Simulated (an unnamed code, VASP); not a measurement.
# One calculation of SrTaBe4, two programs

```
CELL_PARAMETERS angstrom
3.49151 0.00000 0.00000
0.00000 3.49151 0.00000
0.00000 0.00000 6.01809
ATOMIC_POSITIONS crystal
Sr 0.00000 0.00000 0.00000
Ta 0.50000 0.50000 0.50000
Be 0.50000 0.00000 0.00000
Be 0.00000 0.50000 0.00000
Be 0.00000 0.00000 0.27700
Be 0.00000 0.00000 0.72300
```

Alike in both runs: task relaxation of cell and atoms; functional PBE; k mesh 6 × 6 × 4; occupations gaussian, width 0.1 eV; no spin polarisation.

|  | VASP | unnamed code |
| --- | --- | --- |
| version | VASP 6.6.1 | unnamed code |
| potentials or method | VASP PAW PBE potentials, release 64 (Sr_sv, Ta_pv, Be), cutoff 600 eV | scalar-relativistic, plane waves, PAW |
| valence electrons in the cell | 29 | 31 |

The unnamed code gave:

```
gap on the k mesh at the Fermi level, each at its own relaxed structure (eV) : none
relaxed volume (Å³/atom)                                                     : 20.57
relaxed cell length with the largest relative difference (Å)                 : 4.255
```

Q: Which values does VASP return?

A: gap on the k mesh at the Fermi level, each at its own relaxed structure (eV): none; relaxed volume (Å³/atom): 20.64; relaxed cell length with the largest relative difference (Å): 4.263.

A gap of «none» marks a metal or a gap that the smearing closes. VASP's potentials hold 29 valence electrons a cell and the unnamed code's 31, so a difference there can come from the potentials and not from the codes.

Spin-orbit coupling is off throughout. Noted on VASP's run: the volume moved by over 15 %.

How long it took:

- unnamed code: 34 s of wall time on 1 thread of an Arm Neoverse V2, started by `dft run input.yaml --threads 1 --pin off --max-ram 2560MiB --backend cpu --events-out ev --progress --plain --runs-dir out`.

Each run was timed once on a host shared with other jobs, which can slow it. The unnamed code's time covers its whole relaxation, of 11 steps. The unnamed code was a development build.
